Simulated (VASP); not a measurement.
# Cu (Cmcm) in VASP: notebook, part 2 of 2

VASP 6.6.1.

### 4 Single point, PBE (atoms displaced along a vibrational mode)

File INCAR:

```
SYSTEM = Cu
PREC = Accurate ; ENCUT = 520
EDIFF = 1E-6 ; ISMEAR = 0
SIGMA = 0.15 ; LREAL = .FALSE.
LASPH = .TRUE. ; NELM = 80
ALGO = Fast ; ISIF = 2
LWAVE = .FALSE. ; LCHARG = .FALSE.
GGA = PE ; NBANDS = 18
```

File KPOINTS:

```
regular mesh
0
G
  20 20 12
  0 0 0
```

File POSCAR:

```
Cu
1.0
   -1.4732621048      1.4732621048      1.3819816208
    1.4732621048     -1.4732621048      1.3819816208
    2.9465242096      2.9465242096      0.0000000000
Cu
2
Direct
    0.1055911853     -0.1055911853      0.0000000000
    0.3944088147      0.6055911853      0.5000000000
```

Potentials or basis: VASP PAW PBE potentials, release 64 (Cu).

The run is started by

```
$ cat potpaw_PBE.64/Cu/POTCAR > POTCAR
$ mpirun -np 1 vasp_std > vasp.out
```

OUTCAR:

```text
SYSTEM = Cu
   PREC = Accurate
   ENCUT = 520
   EDIFF = 1E-6
   ISMEAR = 0
   LREAL = .FALSE.
   LASPH = .TRUE.
   NELM = 80
   ISIF = 2
   GGA = PE

 ion  position               nearest neighbor table
   1  0.106  0.894  0.000-   2 2.41   2 2.41   2 2.65   2 2.65   2 2.65   2 2.65
   2  0.394  0.606  0.500-   1 2.41   1 2.41   1 2.65   1 2.65   1 2.65   1 2.65

  LATTYP: Found a base centered orthorhombic cell.
 ALAT       =     2.7639632416
 B/A-ratio  =     1.5076229801
 C/A-ratio  =     1.5076229801

  Lattice vectors:

 A1 = (  -1.4732621048,   1.4732621048,   1.3819816208)
 A2 = (   1.4732621048,  -1.4732621048,   1.3819816208)
 A3 = (   2.9465242096,   2.9465242096,   0.0000000000)

Analysis of symmetry for initial positions (statically):
=====================================================================
 Subroutine PRICEL returns:
 Original cell was already a primitive cell.

 Routine SETGRP: Setting up the symmetry group for a
 base centered orthorhombic supercell.

 Subroutine GETGRP returns: Found  8 space group operations
 (whereof  4 operations were pure point group operations)
 out of a pool of  8 trial point group operations.

[... 159 lines left out ...]
  ext. energy  EPLUGINS =         0.00000000
  ---------------------------------------------------
  free energy    TOTEN  =        -7.30633390 eV

  energy without entropy =       -7.29945467  energy(sigma->0) =       -7.30289429

 E-fermi :   7.3889     XC(G=0): -12.6221

 val. band max:        7.3774992894   @ k =   0.1500   0.0500   0.1667
 cond. band min:       7.3939021800   @ k =   0.3000   0.0500   0.3333
 fundamental gap:      0.0164028906
 Fermi energy:         7.3888520551

 k-point     1 :       0.0000    0.0000    0.0000
  band No.  band energies     occupation
      1      -1.8345      2.00000
      2       2.4313      2.00000
      3       4.0372      2.00000
      4       4.1740      2.00000
      5       4.2965      2.00000
      6       4.8385      2.00000
[... 481 lines left out ...]
      5       4.3542      2.00000
      6       4.3786      2.00000
[... 10 lines left out ...]
     17      23.1368      0.00000
     18      28.0313      0.00000

 [... further k-points ...]
[... 5 lines left out ...]
  --------------------------------------------------------------------------------------
  -------------------------------------------------------------------------------------
  Total        1.2139191      1.2139191     -0.7282394     -0.1581697     -0.0000000      0.0000000
  in kB       81.0490729     81.0490729    -48.6219632    -10.5604323     -0.0000000      0.0000000
  external PRESSURE =      37.8253942 kB  Pullay stress =       0.0000000 kB

 VOLUME and BASIS-vectors are now :
 -----------------------------------------------------------------------------
  energy-cutoff  :      520.00
  volume of cell :       24.00
      direct lattice vectors                 reciprocal lattice vectors
    -1.473262105  1.473262105  1.381981621    -0.169691462  0.169691462  0.361799312
     1.473262105 -1.473262105  1.381981621     0.169691462 -0.169691462  0.361799312
     2.946524210  2.946524210  0.000000000     0.169691462  0.169691462  0.000000000

 POSITION                                       TOTAL-FORCE (eV/Angst)
 -----------------------------------------------------------------------------------
      1.16214     -1.16214      1.38198         0.398392     -0.398392      0.000000
      1.78439      1.16214      1.38198        -0.398392      0.398392      0.000000
 -----------------------------------------------------------------------------------
    total drift:                                0.000000      0.000000      0.000000

  FREE ENERGIE OF THE ION-ELECTRON SYSTEM (eV)
  ---------------------------------------------------
  free  energy   TOTEN  =        -7.3063339021 eV

  energy  without entropy=       -7.2994546745  energy(sigma->0) =       -7.30289429
```

OSZICAR:

```text
N       E                     dE             d eps       ncg     rms          rms(c)
DAV:   1     0.117855171190E+03    0.11786E+03   -0.95553E+03 29988   0.205E+03
DAV:   2    -0.328198921176E+01   -0.12114E+03   -0.11487E+03 28036   0.283E+02
DAV:   3    -0.900979678250E+01   -0.57278E+01   -0.54963E+01 31428   0.845E+01
DAV:   4    -0.907171432361E+01   -0.61918E-01   -0.61879E-01 33074   0.925E+00
DAV:   5    -0.907258225123E+01   -0.86793E-03   -0.86790E-03 34230   0.951E-01    0.108E+01
RMM:   6    -0.800423979918E+01    0.10683E+01   -0.10724E+01 32654   0.580E+01    0.622E+00
RMM:   7    -0.732590849216E+01    0.67833E+00   -0.19406E+00 32278   0.259E+01    0.137E+00
RMM:   8    -0.730799181437E+01    0.17917E-01   -0.51046E-02 33717   0.216E+00    0.327E-01
RMM:   9    -0.730604977904E+01    0.19420E-02   -0.11863E-02 34286   0.201E+00    0.375E-02
RMM:  10    -0.730630739856E+01   -0.25762E-03   -0.23656E-03 36537   0.523E-01    0.317E-02
RMM:  11    -0.730633164100E+01   -0.24242E-04   -0.21512E-04 36733   0.156E-01    0.267E-02
RMM:  12    -0.730633186865E+01   -0.22765E-06   -0.62961E-05 36964   0.101E-01    0.867E-03
RMM:  13    -0.730633359758E+01   -0.17289E-05   -0.15575E-05 30788   0.353E-02    0.709E-03
RMM:  14    -0.730633390206E+01   -0.30448E-06   -0.24919E-06 22293   0.210E-02
   1 F= -.73063339E+01 E0= -.73028943E+01  d E =-.687923E-02
```

stdout:

```text
POSCAR found type information on POSCAR Cu
 POSCAR found :  1 types and       2 ions
 scaLAPACK will be used
 LDA part: xc-table for (Slater+PW92), standard interpolation
 POSCAR, INCAR and KPOINTS ok, starting setup
 FFT: planning ... GRIDC
 FFT: planning ... GRID_SOFT
 FFT: planning ... GRID
 WAVECAR not read
 entering main loop
WARNING in EDDRMM: call to ZHEGV failed, returncode =   6  3     16
WARNING in EDDRMM: call to ZHEGV failed, returncode =   6  3     14
WARNING in EDDRMM: call to ZHEGV failed, returncode =   6  3     18
WARNING in EDDRMM: call to ZHEGV failed, returncode =   6  3     17
```

Wall time 4 min (1 thread of AMD EPYC 7R13 (Zen 3), shared host); peak memory 0.33 GiB.

Results:

```yaml
Free_energy: -7.3063 eV
Pressure: 3.8 GPa
Largest_force: 0.563 eV/Å
Band_gap_on_the_k_mesh: zero (bands 11 and 12 overlap by 5.72 eV)
```

Forces on the atoms (eV/Å):
```
Cu   0.398 -0.398  0.000
Cu  -0.398  0.398  0.000
```

Stress tensor (GPa, compression positive):
```
 8.10 -1.06  0.00
-1.06  8.10  0.00
 0.00  0.00 -4.86
```

Levels at points of the mesh, in eV from the Fermi level:
```csv
k point,band 8,band 9,band 10,band 11,band 12,band 13,band 14,band 15
"(0.00, 0.00, 0.00)",-2.31,-2.27,-1.99,-1.61,-0.84,3.85,19.98,19.99
"(0.50, 0.00, 0.00)",-1.76,-1.69,-1.61,-0.40,1.32,6.85,7.34,10.55
"(0.50, 0.50, 0.00)",-1.67,-1.55,-1.39,1.15,1.98,9.70,9.78,10.08
"(0.00, 0.00, 0.50)",-2.51,-1.97,-1.97,-1.85,-1.85,12.60,12.60,20.40
"(0.50, 0.00, 0.50)",-1.95,-1.68,-1.68,0.39,0.39,4.02,4.02,17.37
"(0.50, 0.50, 0.50)",-1.58,-1.47,-1.47,1.11,1.11,6.31,6.31,12.89
```

Caveat: the cell differs from its parent crystal (atoms displaced along a vibrational mode); the stress differs along the axes, from -5 to 8 GPa.

### 5 Single point, PBE (atoms displaced along a vibrational mode)

File INCAR:

```
ALGO = Fast
EDIFF = 1E-6
ENCUT = 520
GGA = PE
ISIF = 2
ISMEAR = 0
LASPH = True
LCHARG = True
LELF = True
LREAL = False
LVHAR = True
LWAVE = False
NBANDS = 18
NELM = 80
PREC = Accurate
SIGMA = 0.15
```

File KPOINTS:

```
k-points
0
Gamma
  20 20 12
```

File POSCAR:

```
Cu
1.0
   -1.4732621048      1.4732621048      1.3819816208
    1.4732621048     -1.4732621048      1.3819816208
    2.9465242096      2.9465242096      0.0000000000
Cu
2
Direct
    0.0703861242     -0.0703861242      0.0000000000
    0.4296138758      0.5703861242      0.5000000000
```

Potentials or basis: VASP PAW PBE potentials, release 64 (Cu).

The run is started by

```
$ cat potpaw_PBE.64/Cu/POTCAR > POTCAR
$ mpirun -np 1 vasp_std > vasp.out
```

OUTCAR:

```text
EDIFF = 1E-6
   ENCUT = 520
   GGA = PE
   ISIF = 2
   ISMEAR = 0
   LASPH = True
   LREAL = False
   NELM = 80
   PREC = Accurate

 ion  position               nearest neighbor table
   1  0.070  0.930  0.000-   2 2.57   2 2.57   2 2.57   2 2.57   2 2.57   2 2.57
   2  0.430  0.570  0.500-   1 2.57   1 2.57   1 2.57   1 2.57   1 2.57   1 2.57

  LATTYP: Found a base centered orthorhombic cell.
 ALAT       =     2.7639632416
 B/A-ratio  =     1.5076229801
 C/A-ratio  =     1.5076229801

  Lattice vectors:

[... 194 lines left out ...]
      5       4.4137      2.00000
      6       4.7601      2.00000
[... 481 lines left out ...]
      5       4.3345      2.00000
      6       4.3720      2.00000
[... 10 lines left out ...]
     17      23.0627      0.00000
     18      28.1220      0.00000

 [... further k-points ...]
[... 5 lines left out ...]
  --------------------------------------------------------------------------------------
  -------------------------------------------------------------------------------------
  Total        0.5398480      0.5398480     -0.2873872     -0.3379703     -0.0000000     -0.0000000
  in kB       36.0437379     36.0437379    -19.1878218    -22.5650772     -0.0000000     -0.0000000
  external PRESSURE =      17.6332180 kB  Pullay stress =       0.0000000 kB

 VOLUME and BASIS-vectors are now :
 -----------------------------------------------------------------------------
  energy-cutoff  :      520.00
  volume of cell :       24.00
      direct lattice vectors                 reciprocal lattice vectors
    -1.473262105  1.473262105  1.381981621    -0.169691462  0.169691462  0.361799312
     1.473262105 -1.473262105  1.381981621     0.169691462 -0.169691462  0.361799312
     2.946524210  2.946524210  0.000000000     0.169691462  0.169691462  0.000000000

 POSITION                                       TOTAL-FORCE (eV/Angst)
 -----------------------------------------------------------------------------------
      1.26587     -1.26587      1.38198         0.070091     -0.070091      0.000000
      1.68066      1.26587      1.38198        -0.070091      0.070091      0.000000
 -----------------------------------------------------------------------------------
    total drift:                               -0.000000     -0.000000     -0.000000

  FREE ENERGIE OF THE ION-ELECTRON SYSTEM (eV)
  ---------------------------------------------------
  free  energy   TOTEN  =        -7.3966828602 eV

  energy  without entropy=       -7.3893462833  energy(sigma->0) =       -7.39301457
```

Wall time 4.1 min (1 thread of AMD EPYC 7R13 (Zen 3), shared host); peak memory 0.33 GiB.

Results:

```
Free energy            : -7.3967 eV
Pressure               : 1.8 GPa
Largest force          : 0.099 eV/Å
Band gap on the k mesh : zero (bands 11 and 12 overlap by 5.87 eV)
```

Forces in eV/Å, atoms in the order of the input:
```
Cu   0.070 -0.070  0.000
Cu  -0.070  0.070  0.000
```

Caveat: the cell differs from its parent crystal (atoms displaced along a vibrational mode); the stress differs along the axes, from -2 to 4 GPa.

### 6 Summary

```csv
cell,gap on the mesh (eV),pressure (GPa),largest force (eV/Å)
"as given, atomic positions A",none,4.1,0.89
"as given, atomic positions B",none,1.3,0.05
"as given, atomic positions C",none,3.8,0.56
"as given, atomic positions D",none,1.8,0.10
```

Alike in all rows: task single point; level PBE; potentials or basis VASP PAW PBE potentials, release 64 (Cu); no spin polarisation; k mesh 20 × 20 × 12; cutoff (eV) 520; smearing gaussian 0.15 eV.

Caveats: the cell stands under pressure (at least some runs); the stress differs along the axes, from -5 to 8 GPa (at least some runs); the stress differs along the axes, from -2 to 4 GPa (at least some runs).

Absolute energies hang on the potentials; compare differences alone.

The gap in the log of VASP goes by the Fermi energy; the results here count the filled bands.